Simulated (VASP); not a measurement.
# TlZn6 (Pm-3m) in VASP: a series of runs

The runs below take TlZn6 through single point, relaxation of cell and atoms, with PBE.

All numbers are computed with VASP 6.6.1; they aren't measurements. Logs are shortened: lines on timing, memory, paths and dates and some standing lists are left out, and cuts for length are marked.

### Step 1. The cell of the first run

It takes space group Pm-3m (No. 221, cubic). Conventional cell: a = 4.837 Å, b = 4.837 Å, c = 4.837 Å, α = 90.00°, β = 90.00°, γ = 90.00°. Within 2.7 Å of Zn (site symmetry 4mm) lie 5 Zn at 2.00 Å. Tl (site symmetry m-3m) has 24 Zn at 3.56 Å within 4.7 Å.

### Step 2. Single point, PBE

Input file INCAR:

```
PREC = Accurate ; ENCUT = 500
EDIFF = 1E-6 ; ISMEAR = 0
SIGMA = 0.1 ; LREAL = F
LASPH = T ; NELM = 120
ALGO = Normal ; ISIF = 2
LWAVE = F ; LCHARG = F
GGA = PE ; NBANDS = 52
GGA_COMPAT = F
```

Input file KPOINTS:

```
regular mesh
0
Gamma
  4 4 4
```

Input file POSCAR:

```
TlZn6
1.0
    4.8371991900      0.0000000000      0.0000000000
    0.0000000000      4.8371991900      0.0000000000
    0.0000000000      0.0000000000      4.8371991900
Zn Tl
6 1
Direct
    0.2070000000      0.5000000000      0.5000000000
    0.5000000000      0.2070000000      0.5000000000
    0.7930000000      0.5000000000      0.5000000000
    0.5000000000      0.7930000000      0.5000000000
    0.5000000000      0.5000000000      0.2070000000
    0.5000000000      0.5000000000      0.7930000000
    0.0000000000      0.0000000000      0.0000000000
```

Potentials or basis: VASP PAW PBE potentials, release 64 (Zn, Tl_d).

The run is started by

```bash
$ cat potpaw_PBE.64/Zn/POTCAR potpaw_PBE.64/Tl_d/POTCAR > POTCAR
$ mpirun -np 1 vasp_std > vasp.out
```

OUTCAR:

```text
PREC = Accurate
   ENCUT = 500
   EDIFF = 1E-6
   ISMEAR = 0
   LREAL = F
   LASPH = T
   NELM = 120
   ISIF = 2
   GGA = PE

 ion  position               nearest neighbor table
   1  0.207  0.500  0.500-   3 2.00   2 2.00   4 2.00   5 2.00   6 2.00   3 2.83   7 3.56   7 3.56
                             7 3.56   7 3.56
   2  0.500  0.207  0.500-   4 2.00   3 2.00   1 2.00   5 2.00   6 2.00   4 2.83   7 3.56   7 3.56
                             7 3.56   7 3.56
   3  0.793  0.500  0.500-   1 2.00   2 2.00   4 2.00   5 2.00   6 2.00   1 2.83   7 3.56   7 3.56
                             7 3.56   7 3.56
   4  0.500  0.793  0.500-   2 2.00   1 2.00   3 2.00   5 2.00   6 2.00   2 2.83   7 3.56   7 3.56
                             7 3.56   7 3.56
   5  0.500  0.500  0.207-   6 2.00   2 2.00   3 2.00   4 2.00   1 2.00   6 2.83   7 3.56   7 3.56
                             7 3.56   7 3.56
   6  0.500  0.500  0.793-   5 2.00   2 2.00   3 2.00   4 2.00   1 2.00   5 2.83   7 3.56   7 3.56
                             7 3.56   7 3.56
   7  0.000  0.000  0.000-   1 3.56   2 3.56   3 3.56   4 3.56   5 3.56   6 3.56   1 3.56   2 3.56
                             3 3.56   4 3.56   1 3.56   3 3.56   5 3.56   6 3.56   1 3.56   3 3.56

  LATTYP: Found a simple cubic cell.
 ALAT       =     4.8371991900

  Lattice vectors:

 A1 = (   4.8371991900,   0.0000000000,   0.0000000000)
 A2 = (   0.0000000000,   4.8371991900,   0.0000000000)
 A3 = (   0.0000000000,   0.0000000000,   4.8371991900)

Analysis of symmetry for initial positions (statically):
=====================================================================
 Subroutine PRICEL returns:
 Original cell was already a primitive cell.

 Routine SETGRP: Setting up the symmetry group for a
 simple cubic supercell.

 Subroutine GETGRP returns: Found 48 space group operations
[... 9 lines left out ...]

 Routine SETGRP: Setting up the symmetry group for a
 simple cubic supercell.

 Subroutine GETGRP returns: Found 48 space group operations
[... 11 lines left out ...]
                                     Primitive cell

  volume of cell :     113.1832

  direct lattice vectors                    reciprocal lattice vectors
     4.837199190  0.000000000  0.000000000     0.206731201  0.000000000  0.000000000
     0.000000000  4.837199190  0.000000000     0.000000000  0.206731201  0.000000000
     0.000000000  0.000000000  4.837199190     0.000000000  0.000000000  0.206731201

  length of vectors
     4.837199190  4.837199190  4.837199190     0.206731201  0.206731201  0.206731201

  position of ions in fractional coordinates (direct lattice)
     0.207000000  0.500000000  0.500000000
     0.500000000  0.207000000  0.500000000
     0.793000000  0.500000000  0.500000000
     0.500000000  0.793000000  0.500000000
     0.500000000  0.500000000  0.207000000
     0.500000000  0.500000000  0.793000000
     0.000000000  0.000000000  0.000000000

  ion indices of the primitive-cell ions
   primitive index   ion index
                 1           1
                 2           2
                 3           3
                 4           4
                 5           5
                 6           6
                 7           7

----------------------------------------------------------------------------------------

 KPOINTS: regular mesh

Automatic generation of k-mesh.
 Grid dimensions read from file:
 generate k-points for:    4    4    4

 Generating k-lattice:

  Cartesian coordinates                     Fractional coordinates (reciprocal lattice)
     0.051682800  0.000000000  0.000000000     0.250000000  0.000000000  0.000000000
     0.000000000  0.051682800  0.000000000     0.000000000  0.250000000  0.000000000
     0.000000000  0.000000000  0.051682800     0.000000000  0.000000000  0.250000000

  Length of vectors
     0.051682800  0.051682800  0.051682800

  Shift w.r.t. Gamma in fractional coordinates (k-lattice)
     0.000000000  0.000000000  0.000000000

 Subroutine IBZKPT returns following result:
 ===========================================

 Found     10 irreducible k-points:

 Following reciprocal coordinates:
            Coordinates               Weight
  0.000000  0.000000  0.000000      1.000000
  0.250000  0.000000  0.000000      6.000000
  0.500000  0.000000  0.000000      3.000000
  0.250000  0.250000  0.000000     12.000000
  0.500000  0.250000  0.000000     12.000000
  0.500000  0.500000  0.000000      3.000000
  0.250000  0.250000  0.250000      8.000000
  0.500000  0.250000  0.250000     12.000000
  0.500000  0.500000  0.250000      6.000000
  0.500000  0.500000  0.500000      1.000000
   k-points           NKPTS =     10   k-points in BZ     NKDIM =     10   number of bands    NBANDS=     52
   number of dos      NEDOS =    301   number of ions     NIONS =      7
   total plane-waves  NPLWV =  46656
   dimension x,y,z NGX =    36 NGY =   36 NGZ =   36
   dimension x,y,z NGXF=    72 NGYF=   72 NGZF=   72
   ions per type =               6   1
   NGX,Y,Z   is equivalent  to a cutoff of  12.37, 12.37, 12.37 a.u.
   NGXF,Y,Z  is equivalent  to a cutoff of  24.75, 24.75, 24.75 a.u.
 SYSTEM =  unknown system
   PREC   = accura    normal or accurate (medium, high low for compatibility)
   ISTART =      0    job   : 0-new  1-cont  2-samecut
   ICHARG =      2    charge: 1-file 2-atom 10-const
   ISPIN  =      1    spin polarized calculation?
   LNONCOLLINEAR =      F non collinear calculations
   LSORBIT =      F    spin-orbit coupling
   LASPH  =      T    aspherical Exc in radial PAW
   ENCUT  =  500.0 eV  36.75 Ry    6.06 a.u.   8.82  8.82  8.82*2*pi/ulx,y,z
   NELM   =    120;   NELMIN=  2; NELMDL= -5     # of ELM steps
   EDIFF  = 0.1E-05   stopping-criterion for ELM
   LREAL  =      F    real-space projection
   EDIFFG = 0.1E-04   stopping-criterion for IOM
   NSW    =      0    number of steps for IOM
   IBRION =     -1    ionic relax: 0-MD 1-quasi-New 2-CG
   NFREE  =      0    steps in history (QN), initial steepest desc. (CG)
   ISIF   =      2    stress and relaxation
   ISYM   =      2    0-nonsym 1-usesym 2-fastsym
   POTIM  = 0.5000    time-step for ionic-motion
   TEBEG  =    0.0;   TEEND  =   0.0 temperature during run
   PSTRESS=    0.0 pullay stress
   NELECT =      85.0000    total number of electrons
   NUPDOWN=      -1.0000    fix difference up-down
   EMIN   =  10.00;   EMAX   =-10.00  energy-range for DOS
   EFERMI =   0.00;   METHOD = LEGACY
   ISMEAR =     0;   SIGMA  =   0.10  broadening in eV -4-tet -1-fermi 0-gaus
   EFERMI_NEDOS =   21; number of points for ismear=-14 and -15
   IALGO  =     38    algorithm
   IMIX   =      4    mixing-type and parameters
     AMIX     =   0.40;   BMIX     =  1.00
     AMIX_MAG =   1.60;   BMIX_MAG =  1.00
  volume/ion in A,a.u.               =      16.17       109.11
  Fermi-wavevector in a.u.,A,eV,Ry     =   1.488060  2.812026 30.127696  2.214323
  Thomas-Fermi vector in A             =   2.601143
   LORBIT       =      0    0 simple, 1 ext, 2 COOP (PROOUT), +10 PAW based schemes
   GGA     = PE    functional components
   LHFCALC =     F    Hartree Fock is set to
   AEXX    =    0.0000 exact exchange contribution
   IVDW    =     0    specifies the selected vdW correction
   LEPSILON=     F    determine dielectric tensor
   LRPA    =     F    only Hartree local field effects (RPA)
 non-spin polarized calculation
 Gauss-broadening in eV      SIGMA  =   0.10
  energy-cutoff  :      500.00
  volume of cell :      113.18
 maximum number of plane-waves:      2897
 NGX is ok and might be reduce to    36
   NGX = 17   NGY = 17   NGZ = 17

 number of electron      85.0000175 magnetization

 Free energy of the ion-electron system (eV)
  ---------------------------------------------------
  ext. energy  EPLUGINS =         0.00000000
  ---------------------------------------------------
  free energy    TOTEN  =        10.61181164 eV

  energy without entropy =       10.63395522  energy(sigma->0) =       10.62288343

 E-fermi :   4.1224     XC(G=0): -11.0976

 val. band max:        4.0665085846   @ k =   0.5000   0.2500   0.0000
 cond. band min:       4.1739825512   @ k =   0.5000   0.2500   0.2500
 fundamental gap:      0.1074739666
 Fermi energy:         4.1224007881

 k-point     1 :       0.0000    0.0000    0.0000
  band No.  band energies     occupation
      1     -10.5132      2.00000
      2      -7.2599      2.00000
      3      -7.2599      2.00000
      4      -7.2599      2.00000
      5      -6.8636      2.00000
      6      -6.8636      2.00000
[... 44 lines left out ...]
     51       8.9339      0.00000
     52       8.9339      0.00000

 k-point     2 :       0.2500    0.0000    0.0000
  band No.  band energies     occupation
      1     -10.3436      2.00000
      2      -7.4260      2.00000
      3      -7.2011      2.00000
      4      -7.2011      2.00000
      5      -6.8807      2.00000
      6      -6.8807      2.00000
[... 44 lines left out ...]
     51      10.7873      0.00000
     52      10.7873      0.00000

 k-point     3 :       0.5000    0.0000    0.0000
  band No.  band energies     occupation
      1     -10.1457      2.00000
      2      -7.6248      2.00000
      3      -7.0532      2.00000
      4      -7.0532      2.00000
      5      -7.0258      2.00000
      6      -7.0258      2.00000
[... 44 lines left out ...]
     51      10.8144      0.00000
     52      10.8144      0.00000
[... 276 lines left out ...]
 k-point     9 :       0.5000    0.5000    0.2500
  band No.  band energies     occupation
      1      -9.4883      2.00000
      2      -7.4086      2.00000
      3      -7.4086      2.00000
      4      -7.3133      2.00000
      5      -7.1156      2.00000
      6      -7.1156      2.00000
[... 44 lines left out ...]
     51      12.4606      0.00000
     52      12.4606      0.00000

 k-point    10 :       0.5000    0.5000    0.5000
  band No.  band energies     occupation
      1      -9.1787      2.00000
      2      -7.3011      2.00000
      3      -7.3011      2.00000
      4      -7.3011      2.00000
      5      -7.2733      2.00000
      6      -7.2733      2.00000
[... 44 lines left out ...]
     51      13.4851      0.00000
     52      13.4851      0.00000

------------------------ aborting loop because EDIFF is reached ----------------------------------------

  FORCE on cell =-STRESS in cart. coord.  units (eV):
  Direction    XX          YY          ZZ          XY          YZ          ZX
  --------------------------------------------------------------------------------------
  -------------------------------------------------------------------------------------
  Total       59.7874441     59.7874441     59.7874441      0.0000000      0.0000000      0.0000000
  in kB      846.3278953    846.3278953    846.3278953      0.0000000      0.0000000      0.0000000
  external PRESSURE =     846.3278953 kB  Pullay stress =       0.0000000 kB

 VOLUME and BASIS-vectors are now :
 -----------------------------------------------------------------------------
  energy-cutoff  :      500.00
  volume of cell :      113.18
      direct lattice vectors                 reciprocal lattice vectors
     4.837199190  0.000000000  0.000000000     0.206731201  0.000000000  0.000000000
     0.000000000  4.837199190  0.000000000     0.000000000  0.206731201  0.000000000
     0.000000000  0.000000000  4.837199190     0.000000000  0.000000000  0.206731201

 POSITION                                       TOTAL-FORCE (eV/Angst)
 -----------------------------------------------------------------------------------
      1.00130      2.41860      2.41860       -11.521995     -0.000000      0.000000
      2.41860      1.00130      2.41860         0.000000    -11.521995      0.000000
      3.83590      2.41860      2.41860        11.521995     -0.000000      0.000000
      2.41860      3.83590      2.41860        -0.000000     11.521995      0.000000
      2.41860      2.41860      1.00130         0.000000     -0.000000    -11.521995
      2.41860      2.41860      3.83590        -0.000000     -0.000000     11.521995
      0.00000      0.00000      0.00000        -0.000000     -0.000000      0.000000
 -----------------------------------------------------------------------------------
    total drift:                                0.000000      0.000000      0.000000

  FREE ENERGIE OF THE ION-ELECTRON SYSTEM (eV)
  ---------------------------------------------------
  free  energy   TOTEN  =        10.6118116450 eV

  energy  without entropy=       10.6339552173  energy(sigma->0) =       10.62288343
```

Wall time 30 s (1 thread of Intel Xeon Platinum 8559C (Emerald Rapids), shared host); peak memory 0.22 GiB.

What came out:

```
Free energy   : 10.6118 eV
Pressure      : 84.6 GPa
Largest force : 11.522 eV/Å
```

Forces in eV/Å, atoms in the order of the input:
```
Zn  -11.522   0.000   0.000
Zn    0.000 -11.522   0.000
Zn   11.522   0.000   0.000
Zn    0.000  11.522   0.000
Zn    0.000   0.000 -11.522
Zn    0.000   0.000  11.522
Tl    0.000   0.000   0.000
```

Caveat: spin-orbit coupling is left out, which moves the levels of the heavy elements; forces of over 1 eV/Å act on the atoms, so gaps and moduli don't describe the material at rest.

### Step 3. Single point, PBE

This run uses another cell than the first one, of 31.48 Å³/atom, 1.947 times its volume.

Input file INCAR:

```
ALGO = Normal
EDIFF = 1E-6
ENCUT = 500
GGA = PE
GGA_COMPAT = F
ISIF = 2
ISMEAR = 0
LASPH = T
LCHARG = T
LELF = T
LREAL = F
LVHAR = T
LWAVE = F
NBANDS = 52
NELM = 120
PREC = Accurate
SIGMA = 0.1
```

Input file KPOINTS:

```
k-points
0
Gamma
  4 4 4
```

Input file POSCAR:

```
TlZn6
1.0
    6.0404079124      0.0000000000      0.0000000000
    0.0000000000      6.0404079124      0.0000000000
    0.0000000000      0.0000000000      6.0404079124
Zn Tl
6 1
Direct
    0.1950607409      0.5000000000      0.5000000000
    0.5000000000      0.1950607409      0.5000000000
    0.8049392591      0.5000000000      0.5000000000
    0.5000000000      0.8049392591      0.5000000000
    0.5000000000      0.5000000000      0.1950607409
    0.5000000000      0.5000000000      0.8049392591
    0.0000000000      0.0000000000      0.0000000000
```

Potentials or basis: VASP PAW PBE potentials, release 64 (Zn, Tl_d).

The run is started by

```bash
$ cat potpaw_PBE.64/Zn/POTCAR potpaw_PBE.64/Tl_d/POTCAR > POTCAR
$ mpirun -np 1 vasp_std > vasp.out
```

Run time: 74 s. Hardware: 1 thread of Intel Xeon Platinum 8559C (Emerald Rapids), shared host; peak memory 0.35 GiB.

The run converged. Its results:

```yaml
Free_energy: -5.2841 eV
Pressure: 0.5 GPa
Largest_force: 0.157 eV/Å
```

Forces in eV/Å, atoms in the order of the input:
```
Zn  -0.157  0.000  0.000
Zn   0.000 -0.157  0.000
Zn   0.157  0.000  0.000
Zn   0.000  0.157  0.000
Zn   0.000  0.000 -0.157
Zn   0.000  0.000  0.157
Tl   0.000  0.000  0.000
```

Levels at points of the mesh, in eV from the Fermi level:
```tsv
k point	band 40	band 41	band 42	band 43	band 44	band 45	band 46	band 47
(0.00, 0.00, 0.00)	-2.63	-2.63	-2.63	-1.06	1.84	1.84	1.84	2.44
(0.50, 0.00, 0.00)	-2.21	-2.21	-1.91	0.22	0.22	1.39	1.98	2.45
(0.50, 0.50, 0.00)	-2.13	-1.85	-0.08	0.85	0.85	1.02	1.02	1.63
(0.50, 0.50, 0.50)	-4.24	-1.09	-1.09	-1.09	2.23	2.23	2.23	3.41
```

Caveat: spin-orbit coupling is left out, which moves the levels of the heavy elements.

### Step 4. Single point, PBE

This run uses another cell than the first one, of 32.10 Å³/atom, 1.985 times its volume.

Input file INCAR:

```
SYSTEM = TlZn6
PREC = Accurate
ENCUT = 500
EDIFF = 1E-6
ISMEAR = 0
SIGMA = 0.1
LREAL = .False.
LASPH = .True.
NELM = 120
ALGO = Normal
ISIF = 2
LWAVE = .False.
LCHARG = .False.
GGA = PE
NBANDS = 52
GGA_COMPAT = .False.
```

Input file KPOINTS:

```
Automatic mesh
0
Gamma
  4 4 4
  0 0 0
```

Input file POSCAR:

```
TlZn6
1.0
    6.0796706326      0.0000000000      0.0000000000
    0.0000000000      6.0796706326      0.0000000000
    0.0000000000      0.0000000000      6.0796706326
Zn Tl
6 1
Direct
    0.1940083351      0.5000000000      0.5000000000
    0.5000000000      0.1940083351      0.5000000000
    0.8059916649      0.5000000000      0.5000000000
    0.5000000000      0.8059916649      0.5000000000
    0.5000000000      0.5000000000      0.1940083351
    0.5000000000      0.5000000000      0.8059916649
    0.0000000000      0.0000000000      0.0000000000
```

The run is started by

```bash
$ cat potpaw_PBE.64/Zn/POTCAR potpaw_PBE.64/Tl_d/POTCAR > POTCAR
$ mpirun -np 1 vasp_std > vasp.out
```

Wall time 74 s (1 thread of Intel Xeon Platinum 8559C (Emerald Rapids), shared host); peak memory 0.35 GiB.

Results (log left out):

* Free energy: -5.2953 eV
* Pressure: 0.1 GPa

Levels at points of the mesh, in eV from the Fermi level:
```
           k point  band 40  band 41  band 42  band 43  band 44  band 45  band 46  band 47
(0.00, 0.00, 0.00)    -2.59    -2.59    -2.59    -1.03     1.79     1.79     1.79     2.44
(0.50, 0.00, 0.00)    -2.19    -2.19    -1.89     0.23     0.23     1.36     1.91     2.43
(0.50, 0.50, 0.00)    -2.13    -1.83    -0.07     0.86     0.86     0.99     0.99     1.59
(0.50, 0.50, 0.50)    -4.22    -1.06    -1.06    -1.06     2.21     2.21     2.21     3.34
```

Caveat: spin-orbit coupling is left out, which moves the levels of the heavy elements.

(Part 1 of 2 ends here.)
